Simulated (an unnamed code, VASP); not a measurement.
Zr3W: VASP beside the unnamed code

```xyz
4
Lattice="-2.8239 2.8239 2.8277 2.8239 -2.8239 2.8277 2.8239 2.8239 -2.8277" Properties=species:S:1:pos:R:3 pbc="T T T"
Zr    0.0000    0.0000    0.0000
Zr    0.0000    2.8239    0.0000
Zr    2.8239    0.0000    0.0000
W     0.0000    0.0000    2.8277
```

Alike in both runs: functional PBE; k mesh 6 × 6 × 6; occupations gaussian, width 0.2 eV; no spin polarisation.

The unnamed code relaxed the structure, and its values are those at the end. VASP's run is a single point on that final structure, the one shown.

```csv
,VASP,unnamed code
version,VASP 6.6.1,unnamed code
potentials or method,"VASP PAW PBE potentials, release 64 (Zr_sv, W_sv)","scalar-relativistic, plane waves, PAW"
plane-wave cutoff (eV),500,420
valence electrons in the cell,50,50
```

|  | VASP | unnamed code | unnamed code less VASP |
| --- | --- | --- | --- |
| gap on the k mesh at the Fermi level (eV) | none | none | - |
| pressure (GPa) | 0.5 | 0.3 | -0.12 |

A gap of «none» marks a metal or a gap that the smearing closes.

Neither program's run includes spin-orbit coupling.

Time and hardware:

- unnamed code: 85 s of wall time on 1 thread of an Intel Xeon at 2.5 GHz (Skylake/Cascade Lake), started by `dft run input.yaml --threads 1 --pin off --max-ram 2560MiB --backend cpu --events-out ev --progress --plain --runs-dir out`.

Each run was timed once on a host shared with other jobs, which can slow it. The unnamed code's time covers its whole relaxation, of 9 steps. The unnamed code was a development build.
